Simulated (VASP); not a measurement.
## CaAs2: single point with PBE

CaAs2, a sheet with vacuum:

```
Ca As
1.0
     4.01386    0.00000    0.00000
    -2.00693    3.47611    0.00000
     0.00000    0.00000   18.00000
Ca As
1 2
Direct
  0.00000 0.00000 0.50000
  0.66667 0.33333 0.58514
  0.33333 0.66667 0.41486
```

The cell was generated, and may not be a known phase.

- Program: VASP 6.6.1
- Task: single point
- Functional: PBE
- Potentials or basis: VASP PAW PBE potentials, release 64 (Ca_sv, As)
- Cutoff: 400 eV
- k mesh: 6 × 6 × 1
- Occupations: gaussian, width 0.1 eV
- Spin: no spin polarisation
- Dipole correction: yes
- Further INCAR settings: ALGO = Normal; EDIFF = 1e-06; NBANDS = 17; NELMDL = -8

| Item | Value |
| --- | --- |
| Largest force | 0.401 eV/Å |
| Band gap on the k mesh | zero (bands 10 and 11 overlap by 0.52 eV) |

Forces in eV/Å, atoms in the order of the input:
```
Ca   0.000  0.000  0.000
As   0.000  0.000  0.401
As   0.000  0.000 -0.401
```

Levels at points of the mesh, in eV from the Fermi level:
| k point | band 7 | band 8 | band 9 | band 10 | band 11 | band 12 |
| --- | --- | --- | --- | --- | --- | --- |
| (0.00, 0.00, 0.00) | -2.01 | -0.08 | -0.08 | 0.42 | 1.53 | 1.53 |
| (0.50, 0.00, 0.00) | -2.47 | -1.61 | -0.21 | 0.01 | 0.03 | 0.35 |

Wall time 48 s on 1 thread of Intel Xeon 8481C (shared host), peak memory 0.29 GiB.
